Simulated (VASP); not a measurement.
# SnS (Pnma) in VASP: notebook

The runs below take SnS through single point, with revPBE+D4, BLYP+D3(BJ).

Program: VASP 6.6.1. These are calculated values, not measurements. Logs are shortened: lines on timing, memory, paths and dates and some standing lists are left out, and cuts for length are marked.

**The experiment to reproduce.**

From “Linear dichroism of the optical properties of SnS and SnSe van der Waals crystals”, 2024, arxiv:2409.17412, for a bulk crystal of SnS: band gap 1.09 eV (indirect) at 300 K; band gap 1.16 eV (indirect) at 20 K.

The results are compared with them further down.

### 1 The cell of the first run

The structure is orthorhombic, space group Pnma (No. 62). Conventional cell: a = 11.108 Å, b = 3.994 Å, c = 4.216 Å, α = 90.00°, β = 90.00°, γ = 90.00°. Within 3.5 Å of Sn (site symmetry m) lie 6 S at 2.63 to 3.34 Å and 2 Sn at 3.40 Å. S (site symmetry m) has 6 Sn at 2.63 to 3.34 Å within 3.5 Å.

### 2 Single point, revPBE+D4

File INCAR:

```
SYSTEM = SnS
ALGO = Normal
EDIFF = 1E-6
ENCUT = 500
GGA = RE
GGA_COMPAT = .FALSE.
ISIF = 2
ISMEAR = -1
IVDW = 13
LASPH = .TRUE.
LCHARG = .FALSE.
LREAL = .FALSE.
LWAVE = .FALSE.
NBANDS = 50
NELM = 120
PREC = Accurate
SIGMA = 0.05
```

File KPOINTS:

```
k-points
0
G
  3 7 6
  0 0 0
```

File POSCAR:

```
SnS
1.0
   11.1082688899      0.0000000000      0.0000000000
    0.0000000000      3.9943779993      0.0000000000
    0.0000000000      0.0000000000      4.2156262944
Sn S
4 4
Direct
    0.8822146618      0.7500000000      0.8971095082
    0.6177853382      0.2500000000      0.3971095082
    0.3822146618      0.7500000000      0.6028904918
    0.1177853382      0.2500000000      0.1028904918
    0.1471011345      0.7500000000      0.5221308216
    0.3528988655      0.2500000000      0.0221308216
    0.6471011345      0.7500000000      0.9778691784
    0.8528988655      0.2500000000      0.4778691784
```

Potentials or basis: VASP PAW PBE potentials, release 64 (Sn_d, S).

On the command line:

```console
cat potpaw_PBE.64/Sn_d/POTCAR potpaw_PBE.64/S/POTCAR > POTCAR
mpirun -np 1 vasp_std > vasp.out
```

OUTCAR:

```text
SYSTEM = SnS
   EDIFF = 1E-6
   ENCUT = 500
   GGA = RE
   ISIF = 2
   ISMEAR = -1
   IVDW = 13
   LASPH = .TRUE.
   LREAL = .FALSE.
   NELM = 120
   PREC = Accurate

 ion  position               nearest neighbor table
   1  0.882  0.750  0.897-   7 2.63   8 2.69   8 2.69   8 3.18   8 3.18   4 3.40   4 3.40
   2  0.618  0.250  0.397-   8 2.63   7 2.69   7 2.69   7 3.18   7 3.18   3 3.40   3 3.40
   3  0.382  0.750  0.603-   5 2.63   6 2.69   6 2.69   6 3.18   6 3.18   2 3.40   2 3.40
   4  0.118  0.250  0.103-   6 2.63   5 2.69   5 2.69   5 3.18   5 3.18   1 3.40   1 3.40
   5  0.147  0.750  0.522-   3 2.63   4 2.69   4 2.69   4 3.18   4 3.18
   6  0.353  0.250  0.022-   4 2.63   3 2.69   3 2.69   3 3.18   3 3.18
   7  0.647  0.750  0.978-   1 2.63   2 2.69   2 2.69   2 3.18   2 3.18
   8  0.853  0.250  0.478-   2 2.63   1 2.69   1 2.69   1 3.18   1 3.18

  LATTYP: Found a simple orthorhombic cell.
 ALAT       =     3.9943779993
 B/A-ratio  =     1.0553899243
 C/A-ratio  =     2.7809758846

  Lattice vectors:

 A1 = (   0.0000000000,   3.9943779993,   0.0000000000)
 A2 = (   0.0000000000,   0.0000000000,   4.2156262944)
 A3 = (  11.1082688899,   0.0000000000,   0.0000000000)

Analysis of symmetry for initial positions (statically):
=====================================================================
 Subroutine PRICEL returns:
 Original cell was already a primitive cell.

 Routine SETGRP: Setting up the symmetry group for a
 simple orthorhombic supercell.

 Subroutine GETGRP returns: Found  8 space group operations
 (whereof  2 operations were pure point group operations)
 out of a pool of  8 trial point group operations.

The static configuration has the point symmetry S_2 .
 The point group associated with its full space group is D_2h.

Analysis of symmetry for dynamics (positions and initial velocities):
=====================================================================
 Subroutine PRICEL returns:
 Original cell was already a primitive cell.

 Routine SETGRP: Setting up the symmetry group for a
 simple orthorhombic supercell.

 Subroutine GETGRP returns: Found  8 space group operations
 (whereof  2 operations were pure point group operations)
 out of a pool of  8 trial point group operations.

The dynamic configuration has the point symmetry S_2 .
 The point group associated with its full space group is D_2h.

 Subroutine INISYM returns: Found  8 space group operations
 (whereof  2 operations are pure point group operations),
 and found     1 'primitive' translations

----------------------------------------------------------------------------------------

                                     Primitive cell

  volume of cell :     187.0500

  direct lattice vectors                    reciprocal lattice vectors
    11.108268890  0.000000000  0.000000000     0.090023028  0.000000000  0.000000000
     0.000000000  3.994377999  0.000000000     0.000000000  0.250351870  0.000000000
     0.000000000  0.000000000  4.215626294     0.000000000  0.000000000  0.237212677

  length of vectors
    11.108268890  3.994377999  4.215626294     0.090023028  0.250351870  0.237212677

  position of ions in fractional coordinates (direct lattice)
     0.882214662  0.750000000  0.897109508
     0.617785338  0.250000000  0.397109508
     0.382214662  0.750000000  0.602890492
     0.117785338  0.250000000  0.102890492
     0.147101134  0.750000000  0.522130822
     0.352898866  0.250000000  0.022130822
     0.647101134  0.750000000  0.977869178
     0.852898866  0.250000000  0.477869178

  ion indices of the primitive-cell ions
   primitive index   ion index
                 1           1
                 2           2
                 3           3
                 4           4
                 5           5
                 6           6
                 7           7
                 8           8

----------------------------------------------------------------------------------------

 KPOINTS: k-points

Automatic generation of k-mesh.
 Grid dimensions read from file:
 generate k-points for:    3    7    6

 Generating k-lattice:

  Cartesian coordinates                     Fractional coordinates (reciprocal lattice)
     0.030007676  0.000000000  0.000000000     0.333333333  0.000000000  0.000000000
     0.000000000  0.035764553  0.000000000     0.000000000  0.142857143  0.000000000
     0.000000000  0.000000000  0.039535446     0.000000000  0.000000000  0.166666667

  Length of vectors
     0.030007676  0.035764553  0.039535446

  Shift w.r.t. Gamma in fractional coordinates (k-lattice)
     0.000000000  0.000000000  0.000000000

 Subroutine IBZKPT returns following result:
 ===========================================

 Found     32 irreducible k-points:

 Following reciprocal coordinates:
            Coordinates               Weight
  0.000000  0.000000  0.000000      1.000000
  0.333333  0.000000  0.000000      2.000000
  0.000000  0.142857  0.000000      2.000000
  0.333333  0.142857  0.000000      4.000000
  0.000000  0.285714  0.000000      2.000000
  0.333333  0.285714  0.000000      4.000000
[... 16 lines left out ...]
  0.000000  0.428571  0.333333      4.000000
  0.333333  0.428571  0.333333      8.000000
 [... further k-points ...]
   k-points           NKPTS =     32   k-points in BZ     NKDIM =     32   number of bands    NBANDS=     50
   number of dos      NEDOS =    301   number of ions     NIONS =      8
   total plane-waves  NPLWV =  80640
   dimension x,y,z NGX =    84 NGY =   30 NGZ =   32
   dimension x,y,z NGXF=   168 NGYF=   60 NGZF=   64
   ions per type =               4   4
   NGX,Y,Z   is equivalent  to a cutoff of  12.57, 12.49, 12.62 a.u.
   NGXF,Y,Z  is equivalent  to a cutoff of  25.14, 24.97, 25.24 a.u.
 SYSTEM =  SnS
   PREC   = accura    normal or accurate (medium, high low for compatibility)
   ISTART =      0    job   : 0-new  1-cont  2-samecut
   ICHARG =      2    charge: 1-file 2-atom 10-const
   ISPIN  =      1    spin polarized calculation?
   LNONCOLLINEAR =      F non collinear calculations
   LSORBIT =      F    spin-orbit coupling
   LASPH  =      T    aspherical Exc in radial PAW
   ENCUT  =  500.0 eV  36.75 Ry    6.06 a.u.  20.25  7.28  7.69*2*pi/ulx,y,z
   NELM   =    120;   NELMIN=  2; NELMDL= -5     # of ELM steps
   EDIFF  = 0.1E-05   stopping-criterion for ELM
   LREAL  =      F    real-space projection
   EDIFFG = 0.1E-04   stopping-criterion for IOM
   NSW    =      0    number of steps for IOM
   IBRION =     -1    ionic relax: 0-MD 1-quasi-New 2-CG
   NFREE  =      0    steps in history (QN), initial steepest desc. (CG)
   ISIF   =      2    stress and relaxation
   ISYM   =      2    0-nonsym 1-usesym 2-fastsym
   POTIM  = 0.5000    time-step for ionic-motion
   TEBEG  =    0.0;   TEEND  =   0.0 temperature during run
   PSTRESS=    0.0 pullay stress
   NELECT =      80.0000    total number of electrons
   NUPDOWN=      -1.0000    fix difference up-down
   EMIN   =  10.00;   EMAX   =-10.00  energy-range for DOS
   EFERMI =   0.00;   METHOD = LEGACY
   ISMEAR =    -1;   SIGMA  =   0.05  broadening in eV -4-tet -1-fermi 0-gaus
   EFERMI_NEDOS =   21; number of points for ismear=-14 and -15
   IALGO  =     38    algorithm
   IMIX   =      4    mixing-type and parameters
     AMIX     =   0.40;   BMIX     =  1.00
     AMIX_MAG =   1.60;   BMIX_MAG =  1.00
  volume/ion in A,a.u.               =      23.38       157.78
  Fermi-wavevector in a.u.,A,eV,Ry     =   1.233443  2.330869 20.699640  1.521381
  Thomas-Fermi vector in A             =   2.368173
   LORBIT       =      0    0 simple, 1 ext, 2 COOP (PROOUT), +10 PAW based schemes
   GGA     = RE    functional components
   LHFCALC =     F    Hartree Fock is set to
   AEXX    =    0.0000 exact exchange contribution
   IVDW    =    13    specifies the selected vdW correction
   LEPSILON=     F    determine dielectric tensor
   LRPA    =     F    only Hartree local field effects (RPA)
 non-spin polarized calculation
  energy-cutoff  :      500.00
  volume of cell :      187.05
 maximum number of plane-waves:      4775
 NGX is ok and might be reduce to    84
   NGX = 41   NGY = 15   NGZ = 15

 number of electron      80.0000013 magnetization

 Free energy of the ion-electron system (eV)
  ---------------------------------------------------
  ext. energy  EPLUGINS =         0.00000000
  ---------------------------------------------------
  free energy    TOTEN  =       -32.81812178 eV

  energy without entropy =      -32.81809397  energy(sigma->0) =      -32.81810788

 E-fermi :   7.1397     XC(G=0):  -9.9383

 val. band max:        6.7319465538   @ k =   0.3333   0.0000   0.5000
 cond. band min:       7.4807332283   @ k =   0.0000   0.0000   0.0000
 fundamental gap:      0.7487866745
 Fermi energy:         7.1396784458

 k-point     1 :       0.0000    0.0000    0.0000
  band No.  band energies     occupation
      1     -14.6868      2.00000
      2     -14.6724      2.00000
      3     -14.6673      2.00000
      4     -14.6645      2.00000
      5     -14.6551      2.00000
      6     -14.6509      2.00000
[... 42 lines left out ...]
     49      11.8028      0.00000
     50      12.0237      0.00000

 k-point     2 :       0.3333    0.0000    0.0000
  band No.  band energies     occupation
      1     -14.6831      2.00000
      2     -14.6749      2.00000
      3     -14.6689      2.00000
      4     -14.6662      2.00000
      5     -14.6545      2.00000
      6     -14.6522      2.00000
[... 42 lines left out ...]
     49      11.7134      0.00000
     50      12.1257      0.00000

 k-point     3 :       0.0000    0.1429    0.0000
  band No.  band energies     occupation
      1     -14.6796      2.00000
      2     -14.6686      2.00000
      3     -14.6615      2.00000
      4     -14.6611      2.00000
      5     -14.6576      2.00000
      6     -14.6567      2.00000
[... 1102 lines left out ...]
     49      11.5339      0.00000
     50      12.2760      0.00000

 k-point    24 :       0.3333    0.4286    0.3333
  band No.  band energies     occupation
      1     -14.6841      2.00000
      2     -14.6826      2.00000
      3     -14.6786      2.00000
      4     -14.6773      2.00000
      5     -14.6532      2.00000
      6     -14.6517      2.00000
[... 42 lines left out ...]
     49      12.0319      0.00000
     50      12.2467      0.00000

 [... further k-points ...]

------------------------ aborting loop because EDIFF is reached ----------------------------------------

  DFT-D4 for vdW energy calculation

  Edisp (eV):   -5.24941

  FORCE on cell =-STRESS in cart. coord.  units (eV):
  Direction    XX          YY          ZZ          XY          YZ          ZX
  --------------------------------------------------------------------------------------
  -------------------------------------------------------------------------------------
  Total      -0.10460    -0.09333    -0.07260     0.00000     0.00000     0.00000
  in kB      -0.89599    -0.79943    -0.62185     0.00000     0.00000     0.00000
  external pressure =       -0.77 kB  Pullay stress =        0.00 kB

 VOLUME and BASIS-vectors are now :
 -----------------------------------------------------------------------------
  energy-cutoff  :      500.00
  volume of cell :      187.05
      direct lattice vectors                 reciprocal lattice vectors
    11.108268890  0.000000000  0.000000000     0.090023028  0.000000000  0.000000000
     0.000000000  3.994377999  0.000000000     0.000000000  0.250351870  0.000000000
     0.000000000  0.000000000  4.215626294     0.000000000  0.000000000  0.237212677

 POSITION                                       TOTAL-FORCE (eV/Angst)
 -----------------------------------------------------------------------------------
      9.79988      2.99578      3.78188        -0.001008      0.000000      0.004957
      6.86253      0.99859      1.67407         0.001008     -0.000000      0.004957
      4.24574      2.99578      2.54156        -0.001008     -0.000000     -0.004957
      1.30839      0.99859      0.43375         0.001008     -0.000000     -0.004957
      1.63404      2.99578      2.20111         0.000747     -0.000000      0.004398
      3.92010      0.99859      0.09330        -0.000747      0.000000      0.004398
      7.18817      2.99578      4.12233         0.000747     -0.000000     -0.004398
      9.47423      0.99859      2.01452        -0.000747     -0.000000     -0.004398
 -----------------------------------------------------------------------------------
    total drift:                                0.000000      0.000000      0.000000

  FREE ENERGIE OF THE ION-ELECTRON SYSTEM (eV)
  ---------------------------------------------------
  free  energy   TOTEN  =       -38.0675292084 eV

  energy  without entropy=      -38.0675014005  energy(sigma->0) =      -38.06751530
```

Wall time 4.6 min (1 thread of Oxide Virtual Turin-like, shared host); peak memory 0.34 GiB.

Results:

* Free energy: -38.0675 eV
* Pressure: -0.1 GPa
* Largest force: 0.005 eV/Å
* Band gap on the k mesh: 0.75 eV (least direct gap 0.82 eV)
* Dispersion energy per atom: -0.656 eV

Forces on the atoms (eV/Å):
```
Sn  -0.001  0.000  0.005
Sn   0.001  0.000  0.005
Sn  -0.001  0.000 -0.005
Sn   0.001  0.000 -0.005
S    0.001  0.000  0.004
S   -0.001  0.000  0.004
S    0.001  0.000 -0.004
S   -0.001  0.000 -0.004
```

Levels at points of the mesh, in eV from the valence-band top:
```tsv
k point	band 38	band 39	band 40	band 41	band 42	band 43
(0.00, 0.00, 0.00)	-1.34	-0.83	-0.67	0.75	3.11	3.17
(0.00, 0.00, 0.50)	-0.97	-0.06	-0.06	1.50	1.50	1.83
```

Caveat: semilocal functionals underestimate gaps, and a narrow one can read as zero; the PAW data sets were made with another functional, which shifts forces and pressure a little; spin-orbit coupling is left out, which moves the levels of the heavy elements.

(Part 1 of 2 ends here.)
